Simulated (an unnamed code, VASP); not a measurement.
Two plane-wave programs on GaSe5

```
CELL_PARAMETERS angstrom
6.17706 0.00000 0.00000
-3.08853 5.34949 0.00000
0.00000 0.00000 5.58065
ATOMIC_POSITIONS crystal
Ga 0.00000 0.00000 0.50000
Se 0.66053 0.00000 0.00000
Se 0.00000 0.66053 0.00000
Se 0.33947 0.33947 0.00000
Se 0.33333 0.66667 0.50000
Se 0.66667 0.33333 0.50000
```

Change from the starting cell: species swapped into the Hf5Sc type (P-62m, No. 189).

Alike in both runs: task relaxation of cell and atoms; functional PBE; k mesh 3 × 3 × 4; occupations gaussian, width 0.1 eV; no spin polarisation.

|  | VASP | unnamed code |
| --- | --- | --- |
| version | VASP 6.6.1 | unnamed code |
| potentials or method | VASP PAW PBE potentials, release 64 (Ga_d, Se), cutoff 600 eV | scalar-relativistic, plane waves, PAW |
| valence electrons in the cell | 43 | 93 |

The unnamed code gave:

| Item | Value |
| --- | --- |
| gap on the k mesh at the Fermi level, each at its own relaxed structure (eV) | none |
| relaxed volume (Å³/atom) | 22.20 |
| relaxed length of the cell vector where the two differ most in proportion (Å) | 3.639 |

Q: Estimate VASP's values.

A: gap on the k mesh at the Fermi level, each at its own relaxed structure (eV): none; relaxed volume (Å³/atom): 22.19; relaxed length of the cell vector where the two differ most in proportion (Å): 3.642.

A gap of «none» marks a metal or a gap that the smearing closes. VASP's potentials hold 43 valence electrons a cell and the unnamed code's 93, so a difference there can come from the potentials and not from the codes.

The k mesh is coarse, so the values compare programs but aren't converged. Noted on VASP's run: the volume moved by over 15 %.

Time and hardware:

- unnamed code: 126 s of wall time on 1 thread of an Arm Neoverse V2, started by `dft run input.yaml --threads 1 --pin off --max-ram 2560MiB --backend cpu --events-out ev --progress --plain --runs-dir out`.

Each time is that of a single run on a host shared with other jobs, which can slow it. The unnamed code's time covers its whole relaxation, of 13 steps. The unnamed code was a development build.
